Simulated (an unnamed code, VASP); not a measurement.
## Na3Sc: VASP beside the unnamed code

Contents of INCAR:

```
PREC = Accurate
ENCUT = 600
EDIFF = 1E-7
ISMEAR = 0
SIGMA = 0.1
LREAL = False
LASPH = True
NELM = 60
ALGO = Fast
ISIF = 3
LWAVE = False
LCHARG = False
GGA = PE
IBRION = 2
NSW = 90
EDIFFG = -0.04
```

Contents of KPOINTS:

```
Automatic mesh
0
Gamma
  4 4 4
```

POSCAR

```
Na3Sc
1.0
    4.2849415585      0.0000000000      0.0000000000
    0.0000000000      4.2849415585      0.0000000000
    0.0000000000      0.0000000000      4.2408983399
Na Sc
3 1
Direct
    0.0000000000      0.5000000000      0.5000000000
    0.5000000000      0.0000000000      0.5000000000
    0.5000000000      0.5000000000      0.0000000000
    0.0000000000      0.0000000000      0.0000000000
```

Input for the unnamed code:

```yaml
crystal:
  lattice:
    - [4.2849415585, 0.0, 0.0]
    - [0.0, 4.2849415585, 0.0]
    - [0.0, 0.0, 4.2408983399]
  atoms:
    - { symbol: Na, position: [0.0, 0.5, 0.5] }
    - { symbol: Na, position: [0.5, 0.0, 0.5] }
    - { symbol: Na, position: [0.5, 0.5, 0.0] }
    - { symbol: Sc, position: [0.0, 0.0, 0.0] }
basis:
  ecutwfc: 420
kpoints:
  mp_grid: { grid: [4, 4, 4] }
hamiltonian:
  xc: pbe
scf:
  occupations: { method: gaussian, width: 0.1 }
  lower_state_search: "off"
output:
  forces: true
  stress: true
  eigenvalues: true
relax:
  adjacent_minimum: "off"
  f_tol: 0.04
  max_steps: 70
  cell: { stress_tol: 0.4 }
```

Alike in both runs: task relaxation of cell and atoms; functional PBE; k mesh 4 × 4 × 4; occupations gaussian, width 0.1 eV; no spin polarisation.

|  | VASP | unnamed code |
| --- | --- | --- |
| version | VASP 6.6.1 | unnamed code |
| potentials or method | VASP PAW PBE potentials, release 64 (Na_pv, Sc_sv) | scalar-relativistic, plane waves, PAW |
| plane-wave cutoff (eV) | 600 | 420 |
| valence electrons in the cell | 32 | 38 |

|  | VASP | unnamed code | unnamed code less VASP |
| --- | --- | --- | --- |
| gap on the k mesh at the Fermi level, each at its own relaxed structure (eV) | none | none | - |
| relaxed volume (Å³/atom) | 31.29 | 31.78 | +0.493 |
| relaxed length of the cell vector where the two differ most in proportion (Å) | 4.969 | 4.999 | +0.0298 |

A gap of «none» marks a metal or a gap that the smearing closes. VASP's potentials hold 32 valence electrons a cell and the unnamed code's 38, so a difference there can come from the potentials and not from the codes.

The k mesh is coarse, so the values compare programs but aren't converged. Noted on VASP's run: the volume moved by over 15 %.

Cost of the runs:

- unnamed code: 11 s of wall time on 1 thread of an Intel Xeon 6975P-C (Granite Rapids), started by `dft run input.yaml --threads 1 --pin off --max-ram 2560MiB --backend cpu --events-out ev --progress --plain --runs-dir out`.

Each time is that of a single run on a host shared with other jobs, which can slow it. The unnamed code's time covers its whole relaxation, of 9 steps. The unnamed code was a development build.
